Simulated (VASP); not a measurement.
Set up this calculation in VASP 6.6.1, as the native input.

| Item | Value |
| --- | --- |
| Task | single point |
| Functional | PBEsol-based global hybrid with 25 % exact exchange |
| Potentials or basis | VASP PAW PBE potentials, release 64 (Ag) |
| Cutoff | 520 eV |
| k mesh | 6 × 6 × 6 |
| Occupations | fermi-dirac, width 0.05 eV |
| Spin | no spin polarisation |
| Dipole correction | no |
| Grid for exact exchange (PRECFOCK) | Normal |
| Share of exact exchange | 0.25 |
| Further INCAR settings | ALGO = Normal; EDIFF = 1e-06; NBANDS = 12 |

Ag:

```
CELL_PARAMETERS angstrom
0.00000 2.00105 2.00105
2.00105 0.00000 2.00105
2.00105 2.00105 0.00000
ATOMIC_POSITIONS crystal
Ag 0.00000 0.00000 0.00000
```

The input as run:

POSCAR

```
Ag
1.0
    0.0000000000      2.0010495236      2.0010495236
    2.0010495236      0.0000000000      2.0010495236
    2.0010495236      2.0010495236      0.0000000000
Ag
1
Direct
    0.0000000000      0.0000000000      0.0000000000
```

INCAR.step1

```
PREC     = Accurate       # precision mode
ENCUT    = 520            # plane-wave cutoff, eV
EDIFF    = 1E-5           # SCF threshold, eV
ISMEAR   = -1             # smearing method
SIGMA    = 0.05           # smearing width, eV
LREAL    = False          # projectors in reciprocal space
LASPH    = True           # aspherical terms in the spheres
NELM     = 100            # most SCF steps
ALGO     = Normal         # electronic algorithm
ISIF     = 2              # what is computed and relaxed
LWAVE    = True           # write WAVECAR
LCHARG   = False          # write CHGCAR
NBANDS   = 12             # bands
GGA      = PE             # functional
```

INCAR.step2

```
PREC     = Accurate       # precision mode
ENCUT    = 520            # plane-wave cutoff, eV
EDIFF    = 1E-6           # SCF threshold, eV
ISMEAR   = -1             # smearing method
SIGMA    = 0.05           # smearing width, eV
LREAL    = False          # projectors in reciprocal space
LASPH    = True           # aspherical terms in the spheres
NELM     = 100            # most SCF steps
ALGO     = Normal         # electronic algorithm
ISIF     = 2              # what is computed and relaxed
LWAVE    = False          # write WAVECAR
LCHARG   = False          # write CHGCAR
GGA      = PS             # functional
LHFCALC  = True           # exact exchange
AEXX     = 0.25           # exact-exchange fraction
PRECFOCK = Normal       
NBANDS   = 12             # bands
ISTART   = 1
```

KPOINTS

```
Automatic mesh
0
Gamma
  6 6 6
```

Potentials or basis: VASP PAW PBE potentials, release 64 (Ag).

The run is started by

```console
$ cat potpaw_PBE.64/Ag/POTCAR > POTCAR
$ cp INCAR.step1 INCAR
$ mpirun -np 1 vasp_std > vasp.out
$ cp INCAR.step2 INCAR
$ mpirun -np 1 vasp_std > vasp.out
```

Results of the run:

- Pressure: 7.0 GPa
- Band gap on the k mesh: zero (an odd number of electrons rules out a gap without spin polarisation)

Caveat: the k points lie up to 0.45 Å⁻¹ apart, too coarse for converged energies and pressures of a metal; the PAW data sets were made with another functional, which shifts forces and pressure a little.

Wall time 4.3 min on 1 thread of Intel(R) Xeon(R) Platinum 8488C (Sapphire Rapids) (shared host), peak memory 0.15 GiB.
